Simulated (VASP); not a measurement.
Wanted: the native input for a VASP 6.6.1 run.

```
Task                   : single point
Functional             : PBEsol
Potentials or basis    : VASP PAW PBE potentials, release 64 (Bi_d, N)
Cutoff                 : 600 eV
k mesh                 : 6 × 6 × 6
Occupations            : gaussian, width 0.05 eV
Spin                   : no spin polarisation
Dipole correction      : no
Further INCAR settings : ALGO = Normal; EDIFF = 1e-06; NBANDS = 17
```

The structure of BiN lies in POSCAR:

```
BiN
1.0
    3.0674619802      0.0000000000      0.0000000000
    0.0000000000      3.0674619802      0.0000000000
    0.0000000000      0.0000000000      3.0674619802
Bi N
1 1
Direct
    0.0000000000      0.0000000000      0.0000000000
    0.5000000000      0.5000000000      0.5000000000
```

The input as run:

INCAR

```
SYSTEM = BiN
PREC = Accurate
ENCUT = 600
EDIFF = 1E-6
ISMEAR = 0
SIGMA = 0.05
LREAL = .FALSE.
LASPH = .TRUE.
NELM = 120
ALGO = Normal
ISIF = 2
LWAVE = .FALSE.
LCHARG = .FALSE.
GGA = PS
NBANDS = 17
GGA_COMPAT = .FALSE.
```

KPOINTS

```
Automatic mesh
0
G
  6 6 6
  0 0 0
```

Potentials or basis: VASP PAW PBE potentials, release 64 (Bi_d, N).

Run with:

```bash
$ cat potpaw_PBE.64/Bi_d/POTCAR potpaw_PBE.64/N/POTCAR > POTCAR
$ mpirun -np 1 vasp_std > vasp.out
```

It gave:

* Pressure: 10.5 GPa
* Band gap on the k mesh: zero (bands 10 and 11 overlap by 2.42 eV)

Caveat: the cell stands under pressure; the PAW data sets were made with another functional, which shifts forces and pressure a little; spin-orbit coupling is left out, which moves the levels of the heavy elements.

It took 21 s on 1 thread of Intel Xeon 8259CL (shared host), peak memory 0.16 GiB.
